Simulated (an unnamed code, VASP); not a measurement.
# One calculation of CoSi2, two programs

```
CELL_PARAMETERS angstrom
0.00000 2.67994 2.67994
2.67994 0.00000 2.67994
2.67994 2.67994 0.00000
ATOMIC_POSITIONS crystal
Co 0.99985 0.00015 0.00001
Si 0.25021 0.25004 0.24986
Si 0.74994 0.74981 0.75013
```

Change from the starting cell: all atoms moved at random, sigma 0.1 Å a component; relaxed back.

Alike in both runs: functional PBE; k mesh 12 × 12 × 12; occupations gaussian, width 0.15 eV; no spin polarisation.

The unnamed code relaxed the structure, and its values are those at the end. VASP's run is a single point on that final structure, the one shown.

|  | VASP | unnamed code |
| --- | --- | --- |
| version | VASP 6.6.1 | unnamed code |
| potentials or method | VASP PAW PBE potentials, release 64 (Co, Si) | scalar-relativistic, plane waves, PAW |
| plane-wave cutoff (eV) | 520 | 420 |
| valence electrons in the cell | 17 | 25 |

|  | VASP | unnamed code | unnamed code less VASP |
| --- | --- | --- | --- |
| gap on the k mesh at the Fermi level (eV) | none | none | - |
| pressure (GPa) | -0.2 | 0.0 | +0.23 |
| rms of the force components (eV/Å) | 0.005 | 0.005 | 0.0000 |

A gap of «none» marks a metal or a gap that the smearing closes. With one functional, cell and mesh, what is left measures potentials, basis and numerics. VASP's potentials hold 17 valence electrons a cell and the unnamed code's 25, so a difference there can come from the potentials and not from the codes. The unnamed code's warnings: stress scf threshold loose.

Run times:

|  | unnamed code | VASP |
| --- | --- | --- |
| wall time | 162 s | not given |
| run on | 1 thread | 1 core |
| processor | Intel Xeon Platinum 8488C (Sapphire Rapids) | Intel Xeon 6975P-C (Granite Rapids) |
| launch command | `dft run input.yaml --threads 1 --pin off --max-ram 2560MiB --backend cpu --events-out ev --progress --plain --runs-dir out` | `mpirun -np 1 vasp_std > vasp.out` |

Each run was timed once on a host shared with other jobs, which can slow it. The unnamed code's time covers its whole relaxation, of 4 steps. The unnamed code was a development build.
